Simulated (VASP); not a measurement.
Write the native input for VASP 6.6.1 that does the following.

```yaml
Task: single point
Functional: PBE
Potentials_or_basis: VASP PAW PBE potentials, release 64 (Ti_sv, B)
Cutoff: 500 eV
k_mesh: 8 × 8 × 6
Occupations: gaussian, width 0.1 eV
Spin: no spin polarisation
Dipole_correction: no
Further_INCAR_settings: ALGO = Normal; EDIFF = 1e-06; NBANDS = 16
```

The structure of TiB2 lies in POSCAR:

```
TiB2
1.0
    2.9713349527      0.0000000000      0.0000000000
   -1.4856674763      2.5732515522      0.0000000000
    0.0000000000      0.0000000000      3.1308678799
Ti B
1 2
Direct
    0.0000000000      0.0000000000      0.0000000000
    0.3333333333      0.6666666667      0.5000000000
    0.6666666667      0.3333333333      0.5000000000
```

One way to write it, as run:

INCAR

```
ALGO     = Normal         # electronic algorithm
EDIFF    = 1E-6           # SCF threshold, eV
ENCUT    = 500            # plane-wave cutoff, eV
GGA      = PE             # functional
GGA_COMPAT= F            
ISIF     = 2              # what is computed and relaxed
ISMEAR   = 0              # smearing method
LASPH    = T              # aspherical terms in the spheres
LCHARG   = T              # write CHGCAR
LELF     = T              # ELF
LREAL    = F              # projectors in reciprocal space
LVHAR    = T            
LWAVE    = F              # write WAVECAR
NBANDS   = 16             # bands
NELM     = 120            # most SCF steps
PREC     = Accurate       # precision mode
SIGMA    = 0.1            # smearing width, eV
```

KPOINTS

```
k-points
0
Gamma
  8 8 6
```

Potentials or basis: VASP PAW PBE potentials, release 64 (Ti_sv, B).

Command:

```bash
$ cat potpaw_PBE.64/Ti_sv/POTCAR potpaw_PBE.64/B/POTCAR > POTCAR
$ mpirun -np 1 vasp_std > vasp.out
```

It gave:

| Property | Result |
| --- | --- |
| Pressure | 20.2 GPa |
| Band gap on the k mesh | zero (bands 9 and 10 overlap by 0.41 eV) |

Caveat: the cell stands under pressure.

Wall time 12 s on 1 thread of Intel Xeon 8481C (shared host), peak memory 0.14 GiB.
